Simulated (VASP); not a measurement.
# RaB (Cmcm) in VASP: a series of runs

RaB is run at these levels: PBE; tasks: single point.

All numbers are computed with VASP 6.6.1; they aren't measurements. Logs are shortened: lines on timing, memory, paths and dates and some standing lists are left out, and cuts for length are marked.

## 1. The cell of the first run

The structure is orthorhombic, space group Cmcm (No. 63). Conventional cell: a = 4.269 Å, b = 16.813 Å, c = 3.368 Å, α = 90.00°, β = 90.00°, γ = 90.00°. Ra (site symmetry m2m) has 6 B at 3.05 to 3.31 Å and 2 Ra at 3.37 Å within 4.0 Å. Within 2.3 Å of B (site symmetry m2m) lie 2 B at 1.71 Å.

## 2. Single point, PBE

INCAR reads:

```
SYSTEM = RaB
PREC = Accurate
ENCUT = 520
EDIFF = 1E-6
ISMEAR = 0
SIGMA = 0.05
LREAL = .False.
LASPH = .True.
NELM = 100
ALGO = Normal
ISIF = 2
LWAVE = .False.
LCHARG = .False.
GGA = PE
NBANDS = 21
```

KPOINTS reads:

```
regular mesh
0
Gamma
  8 8 10
  0 0 0
```

POSCAR reads:

```
RaB
1.0
    2.1343716107     -8.4066238594      0.0000000000
    2.1343716107      8.4066238594      0.0000000000
    0.0000000000      0.0000000000      3.3683731476
Ra B
2 2
Direct
    0.8794097614      0.1205902386      0.2500000000
    0.1205902386      0.8794097614      0.7500000000
    0.5086053635      0.4913946365      0.2500000000
    0.4913946365      0.5086053635      0.7500000000
```

Potentials or basis: VASP PAW PBE potentials, release 64 (Ra_sv, B).

The run is started by

```bash
> cat potpaw_PBE.64/Ra_sv/POTCAR potpaw_PBE.64/B/POTCAR > POTCAR
> mpirun -np 1 vasp_std > vasp.out
```

OUTCAR:

```text
SYSTEM = RaB
   PREC = Accurate
   ENCUT = 520
   EDIFF = 1E-6
   ISMEAR = 0
   LREAL = .False.
   LASPH = .True.
   NELM = 100
   ISIF = 2
   GGA = PE

 ion  position               nearest neighbor table
   1  0.879  0.121  0.250-
   2  0.121  0.879  0.750-
   3  0.509  0.491  0.250-   4 1.71   4 1.71
   4  0.491  0.509  0.750-   3 1.71   3 1.71

  LATTYP: Found a base centered orthorhombic cell.
 ALAT       =     4.2687432214
 B/A-ratio  =     3.9386880041
 C/A-ratio  =     0.7890784179

  Lattice vectors:

 A1 = (   2.1343716107,  -8.4066238594,   0.0000000000)
 A2 = (   2.1343716107,   8.4066238594,   0.0000000000)
 A3 = (   0.0000000000,   0.0000000000,   3.3683731476)

Analysis of symmetry for initial positions (statically):
=====================================================================
 Subroutine PRICEL returns:
 Original cell was already a primitive cell.

 Routine SETGRP: Setting up the symmetry group for a
 base centered orthorhombic supercell.

 Subroutine GETGRP returns: Found  8 space group operations
 (whereof  4 operations were pure point group operations)
 out of a pool of  8 trial point group operations.

The static configuration has the point symmetry C_2h.
 The point group associated with its full space group is D_2h.

Analysis of symmetry for dynamics (positions and initial velocities):
=====================================================================
 Subroutine PRICEL returns:
 Original cell was already a primitive cell.

 Routine SETGRP: Setting up the symmetry group for a
 base centered orthorhombic supercell.

 Subroutine GETGRP returns: Found  8 space group operations
 (whereof  4 operations were pure point group operations)
 out of a pool of  8 trial point group operations.

The dynamic configuration has the point symmetry C_2h.
 The point group associated with its full space group is D_2h.

 Subroutine INISYM returns: Found  8 space group operations
 (whereof  4 operations are pure point group operations),
 and found     1 'primitive' translations

----------------------------------------------------------------------------------------

                                     Primitive cell

  volume of cell :     120.8765

  direct lattice vectors                    reciprocal lattice vectors
     2.134371611 -8.406623859  0.000000000     0.234260987 -0.059476909  0.000000000
     2.134371611  8.406623859  0.000000000     0.234260987  0.059476909  0.000000000
     0.000000000  0.000000000  3.368373148     0.000000000  0.000000000  0.296879222

  length of vectors
     8.673342313  8.673342313  3.368373148     0.241693427  0.241693427  0.296879222

  position of ions in fractional coordinates (direct lattice)
     0.879409761  0.120590239  0.250000000
     0.120590239  0.879409761  0.750000000
     0.508605364  0.491394636  0.250000000
     0.491394636  0.508605364  0.750000000

  ion indices of the primitive-cell ions
   primitive index   ion index
                 1           1
                 2           2
                 3           3
                 4           4

----------------------------------------------------------------------------------------

 KPOINTS: regular mesh

Automatic generation of k-mesh.
 Grid dimensions read from file:
 generate k-points for:    8    8   10

 Generating k-lattice:

  Cartesian coordinates                     Fractional coordinates (reciprocal lattice)
     0.029282623 -0.007434614  0.000000000     0.125000000  0.000000000  0.000000000
     0.029282623  0.007434614  0.000000000     0.000000000  0.125000000  0.000000000
     0.000000000  0.000000000  0.029687922     0.000000000  0.000000000  0.100000000

  Length of vectors
     0.030211678  0.030211678  0.029687922

  Shift w.r.t. Gamma in fractional coordinates (k-lattice)
     0.000000000  0.000000000  0.000000000

 Subroutine IBZKPT returns following result:
 ===========================================

 Found    126 irreducible k-points:

 Following reciprocal coordinates:
            Coordinates               Weight
  0.000000  0.000000  0.000000      1.000000
  0.125000 -0.000000  0.000000      4.000000
  0.250000 -0.000000  0.000000      4.000000
  0.375000  0.000000  0.000000      4.000000
  0.500000 -0.000000  0.000000      2.000000
  0.125000  0.125000  0.000000      2.000000
[... 16 lines left out ...]
  0.125000 -0.000000  0.100000      8.000000
  0.250000 -0.000000  0.100000      8.000000
 [... further k-points ...]
   k-points           NKPTS =    126   k-points in BZ     NKDIM =    126   number of bands    NBANDS=     21
   number of dos      NEDOS =    301   number of ions     NIONS =      4
   total plane-waves  NPLWV = 137200
   dimension x,y,z NGX =    70 NGY =   70 NGZ =   28
   dimension x,y,z NGXF=   140 NGYF=  140 NGZF=   56
   ions per type =               2   2
   NGX,Y,Z   is equivalent  to a cutoff of  13.42, 13.42, 13.82 a.u.
   NGXF,Y,Z  is equivalent  to a cutoff of  26.83, 26.83, 27.64 a.u.
 SYSTEM =  RaB
   PREC   = accura    normal or accurate (medium, high low for compatibility)
   ISTART =      0    job   : 0-new  1-cont  2-samecut
   ICHARG =      2    charge: 1-file 2-atom 10-const
   ISPIN  =      1    spin polarized calculation?
   LNONCOLLINEAR =      F non collinear calculations
   LSORBIT =      F    spin-orbit coupling
   LASPH  =      T    aspherical Exc in radial PAW
   ENCUT  =  520.0 eV  38.22 Ry    6.18 a.u.  16.13 16.13  6.26*2*pi/ulx,y,z
   NELM   =    100;   NELMIN=  2; NELMDL= -5     # of ELM steps
   EDIFF  = 0.1E-05   stopping-criterion for ELM
   LREAL  =      F    real-space projection
   EDIFFG = 0.1E-04   stopping-criterion for IOM
   NSW    =      0    number of steps for IOM
   IBRION =     -1    ionic relax: 0-MD 1-quasi-New 2-CG
   NFREE  =      0    steps in history (QN), initial steepest desc. (CG)
   ISIF   =      2    stress and relaxation
   ISYM   =      2    0-nonsym 1-usesym 2-fastsym
   POTIM  = 0.5000    time-step for ionic-motion
   TEBEG  =    0.0;   TEEND  =   0.0 temperature during run
   PSTRESS=    0.0 pullay stress
   NELECT =      26.0000    total number of electrons
   NUPDOWN=      -1.0000    fix difference up-down
   EMIN   =  10.00;   EMAX   =-10.00  energy-range for DOS
   EFERMI =   0.00;   METHOD = LEGACY
   ISMEAR =     0;   SIGMA  =   0.05  broadening in eV -4-tet -1-fermi 0-gaus
   EFERMI_NEDOS =   21; number of points for ismear=-14 and -15
   IALGO  =     38    algorithm
   IMIX   =      4    mixing-type and parameters
     AMIX     =   0.40;   BMIX     =  1.00
     AMIX_MAG =   1.60;   BMIX_MAG =  1.00
  volume/ion in A,a.u.               =      30.22       203.93
  Fermi-wavevector in a.u.,A,eV,Ry     =   0.980886  1.853606 13.090681  0.962138
  Thomas-Fermi vector in A             =   2.111851
   LORBIT       =      0    0 simple, 1 ext, 2 COOP (PROOUT), +10 PAW based schemes
   GGA     = PE    functional components
   LHFCALC =     F    Hartree Fock is set to
   AEXX    =    0.0000 exact exchange contribution
   IVDW    =     0    specifies the selected vdW correction
   LEPSILON=     F    determine dielectric tensor
   LRPA    =     F    only Hartree local field effects (RPA)
 non-spin polarized calculation
 Gauss-broadening in eV      SIGMA  =   0.05
  energy-cutoff  :      520.00
  volume of cell :      120.88
 maximum number of plane-waves:      3277
 NGX is ok and might be reduce to    70
   NGX = 33   NGY = 33   NGZ = 13

 number of electron      26.0000001 magnetization

 Free energy of the ion-electron system (eV)
  ---------------------------------------------------
  ext. energy  EPLUGINS =         0.00000000
  ---------------------------------------------------
  free energy    TOTEN  =       -15.06853949 eV

  energy without entropy =      -15.06544315  energy(sigma->0) =      -15.06699132

 E-fermi :   3.9444     XC(G=0):  -8.8405

 val. band max:        3.9356780403   @ k =   0.2500   0.2500   0.0000
 cond. band min:       3.9485597641   @ k =  -0.3750   0.3750   0.4000
 fundamental gap:      0.0128817237
 Fermi energy:         3.9444230323

 k-point     1 :       0.0000    0.0000    0.0000
  band No.  band energies     occupation
      1     -26.4814      2.00000
      2     -26.4602      2.00000
      3      -8.9029      2.00000
      4      -8.0644      2.00000
      5      -8.0641      2.00000
      6      -7.9901      2.00000
[... 13 lines left out ...]
     20       8.6819      0.00000
     21       9.5544      0.00000

 k-point     2 :       0.1250   -0.0000    0.0000
  band No.  band energies     occupation
      1     -26.4774      2.00000
      2     -26.4569      2.00000
      3      -8.8660      2.00000
      4      -8.2159      2.00000
      5      -8.1269      2.00000
      6      -8.0374      2.00000
[... 13 lines left out ...]
     20       8.7156      0.00000
     21       9.2522      0.00000

 k-point     3 :       0.2500   -0.0000    0.0000
  band No.  band energies     occupation
      1     -26.4676      2.00000
      2     -26.4487      2.00000
      3      -8.8045      2.00000
      4      -8.5008      2.00000
      5      -8.3749      2.00000
      6      -8.0373      2.00000
[... 13 lines left out ...]
     20       8.8627      0.00000
     21       8.9381      0.00000

 k-point     4 :       0.3750    0.0000    0.0000
  band No.  band energies     occupation
      1     -26.4578      2.00000
      2     -26.4405      2.00000
      3      -8.9228      2.00000
      4      -8.6210      2.00000
      5      -8.5339      2.00000
      6      -8.0344      2.00000
[... 13 lines left out ...]
     20       8.7778      0.00000
     21       8.9771      0.00000

 k-point     5 :       0.5000   -0.0000    0.0000
  band No.  band energies     occupation
      1     -26.4537      2.00000
      2     -26.4372      2.00000
      3      -9.0146      2.00000
      4      -8.7082      2.00000
      5      -8.4994      2.00000
      6      -8.0351      2.00000
[... 13 lines left out ...]
     20       8.8906      0.00000
     21       9.3294      0.00000

 k-point     6 :       0.1250    0.1250    0.0000
  band No.  band energies     occupation
      1     -26.4680      2.00000
      2     -26.4483      2.00000
      3      -8.8056      2.00000
      4      -8.5084      2.00000
      5      -8.3801      2.00000
      6      -8.0211      2.00000
[... 13 lines left out ...]
     20       8.8257      0.00000
     21       9.1131      0.00000

 k-point     7 :       0.2500    0.1250    0.0000
  band No.  band energies     occupation
      1     -26.4582      2.00000
      2     -26.4402      2.00000
      3      -8.9136      2.00000
      4      -8.6167      2.00000
      5      -8.5651      2.00000
      6      -8.0158      2.00000
[... 13 lines left out ...]
     20       8.6397      0.00000
     21       9.0247      0.00000
[... 291 lines left out ...]
      1     -26.4783      2.00000
      2     -26.4634      2.00000
      3      -8.8064      2.00000
      4      -8.2049      2.00000
      5      -8.0832      2.00000
      6      -7.9700      2.00000
[... 13 lines left out ...]
     20       8.3410      0.00000
     21       9.2092      0.00000

 k-point    21 :       0.5000    0.5000    0.0000
  band No.  band energies     occupation
      1     -26.4776      2.00000
      2     -26.4640      2.00000
      3      -8.7853      2.00000
      4      -8.2333      2.00000
      5      -8.0859      2.00000
      6      -7.9672      2.00000
[... 13 lines left out ...]
     20       8.3962      0.00000
     21       8.8810      0.00000

 k-point    22 :       0.0000    0.0000    0.1000
  band No.  band energies     occupation
      1     -26.4504      2.00000
      2     -26.4301      2.00000
      3      -8.8388      2.00000
      4      -8.0280      2.00000
      5      -8.0185      2.00000
      6      -7.9476      2.00000
[... 13 lines left out ...]
     20       8.1942      0.00000
     21       8.6971      0.00000

 k-point    23 :       0.1250   -0.0000    0.1000
  band No.  band energies     occupation
      1     -26.4464      2.00000
      2     -26.4268      2.00000
      3      -8.8026      2.00000
      4      -8.1678      2.00000
      5      -8.0837      2.00000
      6      -8.0000      2.00000
[... 13 lines left out ...]
     20       8.2191      0.00000
     21       8.6245      0.00000

 k-point    24 :       0.2500   -0.0000    0.1000
  band No.  band energies     occupation
      1     -26.4368      2.00000
      2     -26.4186      2.00000
      3      -8.7432      2.00000
      4      -8.4468      2.00000
      5      -8.3274      2.00000
      6      -8.0006      2.00000
[... 13 lines left out ...]
     20       7.9711      0.00000
     21       8.7974      0.00000

 [... further k-points ...]
[... 5 lines left out ...]
  --------------------------------------------------------------------------------------
  -------------------------------------------------------------------------------------
  Total       -0.0104406     -0.0260769      0.0383291      0.0000000      0.0000000      0.0000000
  in kB       -0.1383870     -0.3456402      0.5080388      0.0000000      0.0000000      0.0000000
  external PRESSURE =       0.0080039 kB  Pullay stress =       0.0000000 kB

 VOLUME and BASIS-vectors are now :
 -----------------------------------------------------------------------------
  energy-cutoff  :      520.00
  volume of cell :      120.88
      direct lattice vectors                 reciprocal lattice vectors
     2.134371611 -8.406623859  0.000000000     0.234260987 -0.059476909  0.000000000
     2.134371611  8.406623859  0.000000000     0.234260987  0.059476909  0.000000000
     0.000000000  0.000000000  3.368373148     0.000000000  0.000000000  0.296879222

 POSITION                                       TOTAL-FORCE (eV/Angst)
 -----------------------------------------------------------------------------------
      2.13437     -6.37911      0.84209         0.000000      0.005547      0.000000
      2.13437      6.37911      2.52628         0.000000     -0.005547      0.000000
      2.13437     -0.14468      0.84209         0.000000      0.001199     -0.000000
      2.13437      0.14468      2.52628         0.000000     -0.001199      0.000000
 -----------------------------------------------------------------------------------
    total drift:                               -0.000000      0.000000     -0.000000

  FREE ENERGIE OF THE ION-ELECTRON SYSTEM (eV)
  ---------------------------------------------------
  free  energy   TOTEN  =       -15.0685394854 eV

  energy  without entropy=      -15.0654431465  energy(sigma->0) =      -15.06699132
```

Wall time 6.6 min (1 thread of Intel Xeon Platinum 8488C (Sapphire Rapids), shared host); peak memory 0.62 GiB.

What came out:

| Quantity | Value |
| --- | --- |
| Free energy | -15.0685 eV |
| Pressure | 0.0 GPa |
| Largest force | 0.006 eV/Å |
| Band gap on the k mesh | zero (bands 13 and 14 overlap by 1.45 eV) |

Forces on the atoms (eV/Å):
```
Ra   0.000  0.006  0.000
Ra   0.000 -0.006  0.000
B    0.000  0.001  0.000
B    0.000 -0.001  0.000
```

Stress tensor (GPa, compression positive):
```
-0.01  0.00  0.00
 0.00 -0.03  0.00
 0.00  0.00  0.05
```

Caveat: spin-orbit coupling is left out, which moves the levels of the heavy elements.

## 3. Single point, PBE

This run uses another cell than the first one, of 38.57 Å³/atom.

INCAR reads:

```
SYSTEM = RaB
ALGO = Normal
EDIFF = 1E-7
ENCUT = 520
GGA = PE
ISIF = 2
ISMEAR = 0
LASPH = .True.
LCHARG = .False.
LREAL = .False.
LWAVE = .False.
NBANDS = 21
NELM = 100
PREC = Accurate
SIGMA = 0.05
```

KPOINTS reads:

```
k-points
0
Gamma
  4 4 4
  0 0 0
```

POSCAR reads:

```
RaB
1.0
    2.4559625841     -6.4899689532      0.0000000000
    2.4559625841      6.4899689532      0.0000000000
    0.0000000000      0.0000000000      4.8400159822
Ra B
2 2
Direct
    0.8547500000      0.1452500000      0.2500000000
    0.1452500000      0.8547500000      0.7500000000
    0.5640000000      0.4360000000      0.2500000000
    0.4360000000      0.5640000000      0.7500000000
```

Potentials or basis: VASP PAW PBE potentials, release 64 (Ra_sv, B).

The run is started by

```bash
> cat potpaw_PBE.64/Ra_sv/POTCAR potpaw_PBE.64/B/POTCAR > POTCAR
> mpirun -np 1 vasp_std > vasp.out
```

Wall time 69 s (1 thread of Intel Xeon Platinum 8488C (Sapphire Rapids), shared host); peak memory 0.35 GiB.

It converged, with:

```yaml
Free_energy: -10.5103 eV
Pressure: -5.7 GPa
Largest_force: 0.856 eV/Å
Band_gap_on_the_k_mesh: zero (bands 13 and 14 overlap by 0.37 eV)
```

Forces in eV/Å, atoms in the order of the input:
```
Ra   0.000 -0.856  0.000
Ra   0.000  0.856  0.000
B    0.000  0.499  0.000
B    0.000 -0.499  0.000
```

Levels at points of the mesh, in eV from the Fermi level:
```csv
k point,band 9,band 10,band 11,band 12,band 13,band 14,band 15,band 16,band 17,band 18
"(0.00, 0.00, 0.00)",-6.20,-4.05,-0.70,-0.06,-0.05,0.22,1.39,1.53,1.98,2.30
"(0.50, 0.00, 0.00)",-5.57,-3.61,-1.73,-0.79,-0.51,0.02,1.28,1.38,1.78,2.57
"(0.50, 0.50, 0.00)",-5.83,-4.18,-0.52,-0.31,-0.20,0.10,0.48,1.64,2.15,2.67
"(0.00, 0.00, 0.50)",-4.90,-4.90,-0.79,-0.79,-0.02,-0.02,0.59,0.59,3.17,3.17
"(0.50, 0.00, 0.50)",-4.96,-4.96,-0.69,-0.69,-0.09,-0.09,1.20,1.20,2.57,2.57
"(0.50, 0.50, 0.50)",-4.75,-4.75,-1.43,-1.43,0.27,0.27,1.46,1.46,2.02,2.02
```

Caveat: the cell stands under tension; spin-orbit coupling is left out, which moves the levels of the heavy elements.

## 4. Single point, PBE (30.82 Å³/atom)

This run uses another cell than the first one, of 30.82 Å³/atom.

INCAR reads:

```
  PREC = Accurate
  ENCUT = 520
  EDIFF = 1E-6
  ISMEAR = 0
  SIGMA = 0.05
  LREAL = False
  LASPH = True
  NELM = 100
  ALGO = Normal
  ISIF = 2
  LWAVE = False
  LCHARG = False
  GGA = PE
  NBANDS = 21
```

KPOINTS reads:

```
Automatic mesh
0
Gamma
  8 8 10
```

POSCAR reads:

```
RaB
1.0
    2.1486698596     -8.4961355440      0.0000000000
    2.1486698596      8.4961355440      0.0000000000
    0.0000000000      0.0000000000      3.3769209617
Ra B
2 2
Direct
    0.8806263817      0.1193736183      0.2500000000
    0.1193736183      0.8806263817      0.7500000000
    0.5083844066      0.4916155934      0.2500000000
    0.4916155934      0.5083844066      0.7500000000
```

The run is started by

```bash
> cat potpaw_PBE.64/Ra_sv/POTCAR potpaw_PBE.64/B/POTCAR > POTCAR
> mpirun -np 1 vasp_std > vasp.out
```

It took 6.6 min on 1 thread of Intel Xeon Platinum 8488C (Sapphire Rapids), shared host; peak memory 0.62 GiB.

It converged, with:

```yaml
Free_energy: -15.0653 eV
Pressure: -0.4 GPa
Largest_force: 0.006 eV/Å
Band_gap_on_the_k_mesh: zero (bands 13 and 14 overlap by 1.45 eV)
```

Forces in eV/Å, atoms in the order of the input:
```
Ra   0.000  0.006  0.000
Ra   0.000 -0.006  0.000
B    0.000 -0.001  0.000
B    0.000  0.001  0.000
```

Levels at points of the mesh, in eV from the Fermi level:
| k point | band 10 | band 11 | band 12 | band 13 | band 14 | band 15 | band 16 | band 17 |
| --- | --- | --- | --- | --- | --- | --- | --- | --- |
| (0.00, 0.00, 0.00) | -3.25 | -2.72 | -1.96 | -1.35 | 0.21 | 0.68 | 0.81 | 2.02 |
| (0.50, 0.00, 0.00) | -2.79 | -2.77 | -1.94 | -0.06 | 0.60 | 0.71 | 0.94 | 3.54 |
| (0.50, 0.50, 0.00) | -3.49 | -2.72 | -1.99 | -0.30 | -0.29 | 0.37 | 0.51 | 2.89 |
| (0.00, 0.00, 0.50) | -6.61 | -0.60 | -0.60 | 0.13 | 0.13 | 1.01 | 1.01 | 2.86 |
| (0.50, 0.00, 0.50) | -6.65 | -1.24 | -1.24 | -0.90 | -0.90 | 1.81 | 1.81 | 2.56 |
| (0.50, 0.50, 0.50) | -6.63 | -0.39 | -0.39 | 0.16 | 0.16 | 0.44 | 0.44 | 2.80 |

Caveat: spin-orbit coupling is left out, which moves the levels of the heavy elements.

## 5. The runs side by side

```csv
cell,k mesh,gap on the mesh (eV),pressure (GPa),largest force (eV/Å)
"a = 8.673, b = 8.673, c = 3.368 Å, angles 90.0, 90.0, 151.5°, 4 atoms, atomic positions A",8 × 8 × 10,none,0.0,0.01
"a = 6.939, b = 6.939, c = 4.840 Å, angles 90.0, 90.0, 138.5°, 4 atoms, atomic positions B",4 × 4 × 4,none,-5.7,0.86
"a = 8.764, b = 8.764, c = 3.377 Å, angles 90.0, 90.0, 151.6°, 4 atoms, atomic positions C",8 × 8 × 10,none,-0.4,0.01
```

Alike in all rows: task single point; level PBE; potentials or basis VASP PAW PBE potentials, release 64 (Ra_sv, B); no spin polarisation; cutoff (eV) 520; smearing gaussian 0.05 eV.

Caveats: spin-orbit coupling is left out, which moves the levels of the heavy elements; the cell stands under tension (at least some runs).

Absolute energies hang on the potentials; compare differences alone.

The gap in the log of VASP goes by the Fermi energy; the results here count the filled bands.